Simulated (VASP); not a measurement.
# Ti8Al8H (a cell with a defect) in VASP: single point with PBE

Aim: the single point of Ti8Al8H (a cell with a defect) with PBE.

All numbers are computed with VASP 6.6.1; they aren't measurements. Logs are shortened: lines on timing, memory, paths and dates and some standing lists are left out, and cuts for length are marked.

## 1. The cell of the first run

The cell holds a defect, 17 atoms: a = 6.963 Å, b = 6.963 Å, c = 6.963 Å, α = 108.29°, β = 110.06°, γ = 110.06°.

## 2. Single point, PBE

Contents of INCAR:

```
ALGO     = Fast           # electronic algorithm
EDIFF    = 1E-6           # SCF threshold, eV
ENCUT    = 520            # plane-wave cutoff, eV
GGA      = PE             # functional
ISIF     = 2              # what is computed and relaxed
ISMEAR   = 0              # smearing method
LASPH    = True           # aspherical terms in the spheres
LCHARG   = True           # write CHGCAR
LELF     = True           # ELF
LREAL    = Auto         
LVHAR    = True         
LWAVE    = False          # write WAVECAR
NBANDS   = 74             # bands
NELM     = 60             # most SCF steps
PREC     = Accurate       # precision mode
SIGMA    = 0.1            # smearing width, eV
```

Contents of KPOINTS:

```
Automatic mesh
0
Gamma
  4 4 4
  0.5 0.5 0.5
```

Contents of POSCAR:

```
Ti8Al8H
1.0
    5.6432814777      0.0000000000      4.0782742132
    0.0000000000     -5.6432814777     -4.0782742132
    0.0000000000      5.6432814777     -4.0782742132
Ti Al H
8 8 1
Direct
    0.2479897566      0.5066143591      0.2536393824
    0.2479897566      0.2536404930      0.5066142293
    0.2490086673      0.7564526272      0.0084406741
    0.2490088445      0.0084420845      0.7564526200
    0.7470465573      0.2522949254      0.0041095379
    0.7477624529      0.5072773412      0.7625105785
    0.7470463801      0.0041104033      0.2522943732
    0.7477628073      0.7625115871      0.5072769322
    0.4999160526      0.7565197084      0.7565189996
    0.4978516509      0.5060407802      0.0082639085
    0.4978511193      0.0082642289      0.5060396830
    0.4910378848      0.2510660397      0.2510655081
    0.0148137215      0.5055443233      0.5055432600
   -0.0038225986      0.7549938865      0.2575411170
   -0.0038227758      0.2575416486      0.7549931777
   -0.0034855607      0.0051404554      0.0051401010
   -0.2238327124      0.5238250012      0.5238244696
```

Potentials or basis: VASP PAW PBE potentials, release 64 (Ti_sv, Al, H).

The run is started by

```console
cat potpaw_PBE.64/Ti_sv/POTCAR potpaw_PBE.64/Al/POTCAR potpaw_PBE.64/H/POTCAR > POTCAR
mpirun -np 1 vasp_std > vasp.out
```

OUTCAR:

```text
EDIFF = 1E-6
   ENCUT = 520
   GGA = PE
   ISIF = 2
   ISMEAR = 0
   LASPH = True
   LREAL = Auto
   NELM = 60
   PREC = Accurate

 ion  position               nearest neighbor table
   1  0.248  0.507  0.254-  13 2.77   3 2.79   8 2.82  10 2.83   5 2.83  15 2.84  12 2.85  14 2.85
                             2 2.86  16 2.86  11 2.86   9 2.87
   2  0.248  0.254  0.507-  13 2.77   4 2.79   6 2.82  11 2.83   7 2.83  14 2.84  12 2.85  15 2.85
                             1 2.86  16 2.86  10 2.86   9 2.87
   3  0.249  0.756  0.008-   1 2.79   7 2.81  12 2.82   6 2.83  11 2.84   4 2.84  15 2.85  10 2.85
                            16 2.86  14 2.86   9 2.87  13 2.87
   4  0.249  0.008  0.756-   2 2.79   5 2.81  12 2.82   8 2.83  10 2.84   3 2.84  14 2.85  11 2.85
                            16 2.86  15 2.86   9 2.87  13 2.87
   5  0.747  0.252  0.004-   7 2.80   6 2.80   4 2.81   1 2.83   9 2.83  16 2.83  11 2.84  15 2.84
                            13 2.86  14 2.87  12 2.87  10 2.87
   6  0.748  0.507  0.763-  17 1.77   5 2.80   2 2.82  14 2.82  10 2.83   3 2.83   9 2.84  16 2.84
                            15 2.84  11 2.85   8 2.88  12 2.92  13 2.99
   7  0.747  0.004  0.252-   5 2.80   8 2.80   3 2.81   2 2.83   9 2.83  16 2.83  10 2.84  14 2.84
                            13 2.86  15 2.87  12 2.87  11 2.87
   8  0.748  0.763  0.507-  17 1.77   7 2.80   1 2.82  15 2.82  11 2.83   4 2.83   9 2.84  16 2.84
                            14 2.84  10 2.85   6 2.88  12 2.92  13 2.99
   9  0.500  0.757  0.757-  13 2.74  16 2.80   5 2.83   7 2.83  10 2.83  11 2.83   6 2.84   8 2.84
                             3 2.87   4 2.87   2 2.87   1 2.87
  10  0.498  0.506  0.008-  12 2.81  14 2.81   1 2.83   6 2.83  15 2.83   9 2.83   4 2.84   7 2.84
                             8 2.85   3 2.85   2 2.86   5 2.87
  11  0.498  0.008  0.506-  12 2.81  15 2.81   2 2.83   8 2.83  14 2.83   9 2.83   3 2.84   5 2.84
                             6 2.85   4 2.85   1 2.86   7 2.87
  12  0.491  0.251  0.251-  17 1.93  16 2.79  11 2.81  10 2.81   4 2.82   3 2.82   1 2.85   2 2.85
                             7 2.87   5 2.87   6 2.92   8 2.92  13 2.96
  13  0.015  0.506  0.506-  17 1.75   9 2.74   2 2.77   1 2.77  14 2.81  15 2.81   5 2.86   7 2.86
                             3 2.87   4 2.87  12 2.96   8 2.99   6 2.99
  14  0.996  0.755  0.258-  13 2.81  10 2.81   6 2.82  11 2.83  16 2.84   7 2.84   8 2.84   2 2.84
                             4 2.85   1 2.85   3 2.86   5 2.87
  15  0.996  0.258  0.755-  13 2.81  11 2.81   8 2.82  10 2.83  16 2.84   5 2.84   6 2.84   1 2.84
                             3 2.85   2 2.85   4 2.86   7 2.87
  16  0.997  0.005  0.005-  12 2.79   9 2.80   7 2.83   5 2.83  14 2.84  15 2.84   6 2.84   8 2.84
                             4 2.86   3 2.86   1 2.86   2 2.86
  17  0.776  0.524  0.524-  13 1.75   6 1.77   8 1.77  12 1.93

  LATTYP: Found a body centered tetragonal cell.
 ALAT       =     7.9808052021
 C/A-ratio  =     1.0220207385

  Lattice vectors:

 A1 = (   0.0000000000,   5.6432814777,   4.0782742132)
 A2 = (   0.0000000000,  -5.6432814777,   4.0782742132)
 A3 = (   5.6432814777,   0.0000000000,  -4.0782742132)

Analysis of symmetry for initial positions (statically):
=====================================================================
 Subroutine PRICEL returns:
 Original cell was already a primitive cell.

 Routine SETGRP: Setting up the symmetry group for a
 body centered tetragonal supercell.

 Subroutine GETGRP returns: Found  2 space group operations
 (whereof  2 operations were pure point group operations)
 out of a pool of 16 trial point group operations.

The static configuration has the point symmetry C_1h.

Analysis of symmetry for dynamics (positions and initial velocities):
=====================================================================
 Subroutine PRICEL returns:
 Original cell was already a primitive cell.

 Routine SETGRP: Setting up the symmetry group for a
 body centered tetragonal supercell.

 Subroutine GETGRP returns: Found  2 space group operations
 (whereof  2 operations were pure point group operations)
 out of a pool of 16 trial point group operations.

The dynamic configuration has the point symmetry C_1h.

 Subroutine INISYM returns: Found  2 space group operations
 (whereof  2 operations are pure point group operations),
 and found     1 'primitive' translations

----------------------------------------------------------------------------------------

                                     Primitive cell

  volume of cell :     259.7585

  direct lattice vectors                    reciprocal lattice vectors
     5.643281478  0.000000000  4.078274213     0.177201865  0.000000000  0.000000000
     0.000000000 -5.643281478 -4.078274213     0.088600932 -0.088600932 -0.122600878
     0.000000000  5.643281478 -4.078274213     0.088600932  0.088600932 -0.122600878

  length of vectors
     6.962682414  6.962682414  6.962682414     0.177201865  0.175303239  0.175303239

  position of ions in fractional coordinates (direct lattice)
     0.247989757  0.506614359  0.253639382
     0.247989757  0.253640493  0.506614229
     0.249008667  0.756452627  0.008440674
     0.249008844  0.008442084  0.756452620
     0.747046557  0.252294925  0.004109538
     0.747762453  0.507277341  0.762510578
[... 9 lines left out ...]
     0.996514439  0.005140455  0.005140101
     0.776167288  0.523825001  0.523824470

  ion indices of the primitive-cell ions
   primitive index   ion index
                 1           1
                 2           2
                 3           3
                 4           4
                 5           5
                 6           6
[... 9 lines left out ...]
                16          16
                17          17

----------------------------------------------------------------------------------------

 KPOINTS: Automatic mesh

Automatic generation of k-mesh.
 Grid dimensions read from file:
 generate k-points for:    4    4    4

 Generating k-lattice:

  Cartesian coordinates                     Fractional coordinates (reciprocal lattice)
     0.044300466  0.000000000  0.000000000     0.250000000  0.000000000  0.000000000
     0.022150233 -0.022150233 -0.030650220     0.000000000  0.250000000  0.000000000
     0.022150233  0.022150233 -0.030650220     0.000000000  0.000000000  0.250000000

  Length of vectors
     0.044300466  0.043825810  0.043825810

  Shift w.r.t. Gamma in fractional coordinates (k-lattice)
     0.500000000  0.500000000  0.500000000

 Subroutine IBZKPT returns following result:
 ===========================================

 Found     20 irreducible k-points:

 Following reciprocal coordinates:
            Coordinates               Weight
  0.125000  0.125000  0.125000      2.000000
 -0.125000 -0.125000  0.375000      4.000000
 -0.375000  0.125000  0.125000      2.000000
  0.375000  0.125000  0.125000      2.000000
 -0.125000 -0.375000 -0.375000      2.000000
 -0.125000  0.125000  0.125000      2.000000
[... 12 lines left out ...]
 -0.375000  0.375000  0.375000      2.000000
  0.375000 -0.375000  0.375000      4.000000
   k-points           NKPTS =     20   k-points in BZ     NKDIM =     20   number of bands    NBANDS=     74
   number of dos      NEDOS =    301   number of ions     NIONS =     17
   total plane-waves  NPLWV = 157464
   dimension x,y,z NGX =    54 NGY =   54 NGZ =   54
   dimension x,y,z NGXF=   108 NGYF=  108 NGZF=  108
   ions per type =               8   8   1
   NGX,Y,Z   is equivalent  to a cutoff of  12.89, 12.89, 12.89 a.u.
   NGXF,Y,Z  is equivalent  to a cutoff of  25.79, 25.79, 25.79 a.u.
 SYSTEM =  unknown system
   PREC   = accura    normal or accurate (medium, high low for compatibility)
   ISTART =      0    job   : 0-new  1-cont  2-samecut
   ICHARG =      2    charge: 1-file 2-atom 10-const
   ISPIN  =      1    spin polarized calculation?
   LNONCOLLINEAR =      F non collinear calculations
   LSORBIT =      F    spin-orbit coupling
   LASPH  =      T    aspherical Exc in radial PAW
   ENCUT  =  520.0 eV  38.22 Ry    6.18 a.u.  12.95 12.95 12.95*2*pi/ulx,y,z
   NELM   =     60;   NELMIN=  2; NELMDL= -5     # of ELM steps
   EDIFF  = 0.1E-05   stopping-criterion for ELM
   LREAL  =      T    real-space projection
   EDIFFG = 0.1E-04   stopping-criterion for IOM
   NSW    =      0    number of steps for IOM
   IBRION =     -1    ionic relax: 0-MD 1-quasi-New 2-CG
   NFREE  =      0    steps in history (QN), initial steepest desc. (CG)
   ISIF   =      2    stress and relaxation
   ISYM   =      2    0-nonsym 1-usesym 2-fastsym
   POTIM  = 0.5000    time-step for ionic-motion
   TEBEG  =    0.0;   TEEND  =   0.0 temperature during run
   PSTRESS=    0.0 pullay stress
   NELECT =     121.0000    total number of electrons
   NUPDOWN=      -1.0000    fix difference up-down
   EMIN   =  10.00;   EMAX   =-10.00  energy-range for DOS
   EFERMI =   0.00;   METHOD = LEGACY
   ISMEAR =     0;   SIGMA  =   0.10  broadening in eV -4-tet -1-fermi 0-gaus
   EFERMI_NEDOS =   21; number of points for ismear=-14 and -15
   IALGO  =     68    algorithm
   IMIX   =      4    mixing-type and parameters
     AMIX     =   0.40;   BMIX     =  1.00
     AMIX_MAG =   1.60;   BMIX_MAG =  1.00
  volume/ion in A,a.u.               =      15.28       103.11
  Fermi-wavevector in a.u.,A,eV,Ry     =   1.269054  2.398164 21.912147  1.610497
  Thomas-Fermi vector in A             =   2.402116
   LORBIT       =      0    0 simple, 1 ext, 2 COOP (PROOUT), +10 PAW based schemes
   GGA     = PE    functional components
   LHFCALC =     F    Hartree Fock is set to
   AEXX    =    0.0000 exact exchange contribution
   IVDW    =     0    specifies the selected vdW correction
   LEPSILON=     F    determine dielectric tensor
   LRPA    =     F    only Hartree local field effects (RPA)
 non-spin polarized calculation
 RMM-DIIS sequential band-by-band and
 Gauss-broadening in eV      SIGMA  =   0.10
  energy-cutoff  :      520.00
  volume of cell :      259.76
 maximum number of plane-waves:      7015
 NGX is ok and might be reduce to    54

 number of electron     121.0000005 magnetization

 Free energy of the ion-electron system (eV)
  ---------------------------------------------------
  ext. energy  EPLUGINS =         0.00000000
  ---------------------------------------------------
  free energy    TOTEN  =      -102.30746975 eV

  energy without entropy =     -102.24413239  energy(sigma->0) =     -102.27580107

 E-fermi :   8.4098     XC(G=0): -11.0723

 val. band max:        8.3926960940   @ k =  -0.3750   0.3750   0.1250
 cond. band min:       8.4165251353   @ k =  -0.1250   0.3750   0.1250
 fundamental gap:      0.0238290413
 Fermi energy:         8.4097504809

 k-point     1 :       0.1250    0.1250    0.1250
  band No.  band energies     occupation
      1     -48.2364      2.00000
      2     -48.2106      2.00000
      3     -48.1994      2.00000
      4     -48.1751      2.00000
      5     -48.1734      2.00000
      6     -48.1486      2.00000
[... 64 lines left out ...]
     71       9.6544      0.00000
     72      10.1402      0.00000
[... 1423 lines left out ...]
     71       9.9493      0.00000
     72       9.9767      0.00000
 [bands above 72 left out]

------------------------ aborting loop because EDIFF is reached ----------------------------------------

  FORCE on cell =-STRESS in cart. coord.  units (eV):
  Direction    XX          YY          ZZ          XY          YZ          ZX
  --------------------------------------------------------------------------------------
  -------------------------------------------------------------------------------------
  Total        2.6480849      2.1157467      2.1065927      0.0000000      0.0000000      0.3427473
  in kB       16.3332509     13.0498166     12.9933554      0.0000000      0.0000000      2.1140475
  external PRESSURE =      14.1254743 kB  Pullay stress =       0.0000000 kB

 VOLUME and BASIS-vectors are now :
 -----------------------------------------------------------------------------
  energy-cutoff  :      520.00
  volume of cell :      259.76
      direct lattice vectors                 reciprocal lattice vectors
     5.643281478  0.000000000  4.078274213     0.177201865  0.000000000  0.000000000
     0.000000000 -5.643281478 -4.078274213     0.088600932 -0.088600932 -0.122600878
     0.000000000  5.643281478 -4.078274213     0.088600932  0.088600932 -0.122600878

 POSITION                                       TOTAL-FORCE (eV/Angst)
 -----------------------------------------------------------------------------------
      1.39948     -1.42761     -2.08915         0.022326      0.001950      0.016900
      1.39948      1.42760     -2.08916         0.022326     -0.001950      0.016900
      1.40523     -4.22124     -2.10392         0.016769      0.004721     -0.007261
      1.40523      4.22123     -2.10392         0.016769     -0.004721     -0.007261
      4.21579     -1.40058      2.00097         0.030209      0.003102      0.018162
      4.21983      1.44035     -2.12896         0.036947      0.012951     -0.017644
[... 9 lines left out ...]
      5.62361     -0.00000      4.02213         0.023297      0.000000      0.006468
      4.38013     -0.00000     -1.10718        -0.380454      0.000000     -0.044483
 -----------------------------------------------------------------------------------
    total drift:                                0.009705      0.056421     -0.006824

  FREE ENERGIE OF THE ION-ELECTRON SYSTEM (eV)
  ---------------------------------------------------
  free  energy   TOTEN  =      -102.3074697486 eV

  energy  without entropy=     -102.2441323884  energy(sigma->0) =     -102.27580107
```

Run time: 25 min. Hardware: 1 thread of Intel Xeon 6975P-C (Granite Rapids), shared host; peak memory 0.54 GiB.

Results:

* Free energy: -102.3075 eV
* Pressure: 1.4 GPa
* Largest force: 0.383 eV/Å
* Band gap on the k mesh: zero (an odd number of electrons rules out a gap without spin polarisation)

Forces in eV/Å, atoms in the order of the input:
```
Ti   0.022  0.002  0.017
Ti   0.022 -0.002  0.017
Ti   0.017  0.005 -0.007
Ti   0.017 -0.005 -0.007
Ti   0.030  0.003  0.018
Ti   0.037  0.013 -0.018
Ti   0.030 -0.003  0.018
Ti   0.037 -0.013 -0.018
Al   0.017  0.000  0.003
Al   0.027 -0.002  0.000
Al   0.027  0.002  0.000
Al   0.024  0.000  0.047
Al  -0.005  0.000 -0.042
Al   0.027  0.011  0.005
Al   0.027 -0.011  0.005
Al   0.023  0.000  0.006
H   -0.380  0.000 -0.044
```

Levels at points of the mesh, in eV from the Fermi level:
| k point | band 58 | band 59 | band 60 | band 61 | band 62 | band 63 |
| --- | --- | --- | --- | --- | --- | --- |
| (0.12, 0.12, 0.12) | -0.36 | -0.03 | -0.03 | 0.02 | 0.05 | 0.27 |

The gap in the log of VASP goes by the Fermi energy; the results here count the filled bands.